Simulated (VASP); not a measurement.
**Zr3TiC4: relaxation of cell and atoms with PBE**

Zr3TiC4:

```
CELL_PARAMETERS angstrom
3.45117 -4.88069 0.00000
3.45117 4.88069 0.00000
0.00000 0.00000 3.45117
ATOMIC_POSITIONS crystal
Zr 0.50000 0.50000 0.00000
Zr 0.50000 0.00000 0.50000
Zr 0.00000 0.50000 0.50000
Ti 0.00000 0.00000 0.00000
C 0.75000 0.25000 0.00000
C 0.75000 0.75000 0.50000
C 0.25000 0.25000 0.50000
C 0.25000 0.75000 0.00000
```

| Property | Result |
| --- | --- |
| Program | VASP 6.6.1 |
| Task | relaxation of cell and atoms |
| Functional | PBE |
| Potentials or basis | VASP PAW PBE potentials, release 64 (Zr_sv, Ti_sv, C) |
| Cutoff | 600 eV |
| k mesh | 4 × 4 × 6 |
| Occupations | gaussian, width 0.1 eV |
| Spin | no spin polarisation |
| Dipole correction | no |
| Further INCAR settings | ALGO = Normal; EDIFF = 1e-06; IBRION = 2; EDIFFG = -0.04; NSW = 90; ISIF = 3 |

```
Relaxed volume                        : 12.38 Å³/atom
Relaxed cell                          : a = 5.657 Å, b = 5.657 Å, c = 3.280 Å, α = 90.00°, β = 90.00°, γ = 109.39°
Space group after relaxing (to 0.1 Å) : Cmmm (No. 65)
Energy gained by relaxing             : 205.2 meV/atom
Ionic steps                           : 9
Pressure after relaxing               : 0.0 GPa
Largest force after relaxing          : 0.015 eV/Å
Band gap on the k mesh                : zero (bands 32 and 33 overlap by 1.29 eV)
```

Forces in eV/Å, atoms in the order of the input:
```
Zr   0.000  0.000  0.000
Zr   0.000  0.000  0.000
Zr   0.000  0.000  0.000
Ti   0.000  0.000  0.000
C    0.000 -0.015  0.000
C   -0.006  0.000  0.000
C    0.006  0.000  0.000
C    0.000  0.015  0.000
```

Stress tensor (GPa, compression positive):
```
 0.02  0.00  0.00
 0.00  0.05  0.00
 0.00  0.00 -0.13
```

The path:
```csv
step,energy change (eV),largest force (eV/Å),pressure (GPa),volume (Å³)
1,0.0000,0.5458,-25.52,116.26
2,1.4690,1.3978,65.48,81.50
3,-1.5640,0.8953,-1.37,99.92
4,-1.5680,0.9094,-0.02,99.30
5,-1.5680,0.9168,0.71,98.98
6,-1.6365,0.2145,0.73,98.73
7,-1.6405,0.0267,0.79,98.66
8,-1.6398,0.0134,-1.08,99.49
9,-1.6414,0.0152,-0.02,99.01
```

Final structure:
```yaml
crystal:
  lattice:
    - [3.26934, -4.61643, 0.00000]
    - [3.26934, 4.61643, 0.00000]
    - [0.00000, 0.00000, 3.28006]
  atoms:
    - { symbol: Zr, position: [0.50000, 0.50000, 0.00000] }
    - { symbol: Zr, position: [0.50000, 0.00000, 0.50000] }
    - { symbol: Zr, position: [0.00000, 0.50000, 0.50000] }
    - { symbol: Ti, position: [0.00000, 0.00000, 0.00000] }
    - { symbol: C, position: [0.75485, 0.24515, 0.00000] }
    - { symbol: C, position: [0.75956, 0.75956, 0.50000] }
    - { symbol: C, position: [0.24044, 0.24044, 0.50000] }
    - { symbol: C, position: [0.24515, 0.75485, 0.00000] }
```

Levels at points of the mesh, in eV from the Fermi level:
```csv
k point,band 28,band 29,band 30,band 31,band 32,band 33,band 34,band 35,band 36,band 37
"(0.00, 0.00, 0.00)",-1.68,0.00,0.05,0.91,0.95,0.97,1.08,1.11,1.12,2.20
"(0.50, 0.00, 0.00)",-1.78,-1.74,-1.70,-1.66,-1.64,1.31,1.67,1.79,1.99,2.56
"(0.50, 0.50, 0.00)",-2.00,-0.61,-0.53,-0.45,-0.40,-0.34,-0.31,2.14,2.50,3.18
"(0.00, 0.00, 0.50)",-2.49,-2.35,-2.17,-2.17,-2.01,2.03,2.66,2.69,3.28,3.40
"(0.50, 0.00, 0.50)",-2.18,-1.77,-1.73,-1.70,-1.66,1.27,1.55,1.61,1.72,2.66
"(0.50, 0.50, 0.50)",-2.34,-1.68,-1.66,-0.19,0.08,0.08,0.30,2.59,2.97,3.32
```

Run time: 9.2 min on 1 thread of Intel(R) Xeon(R) 6975P-C (Granite Rapids) (shared host), peak memory 0.34 GiB.
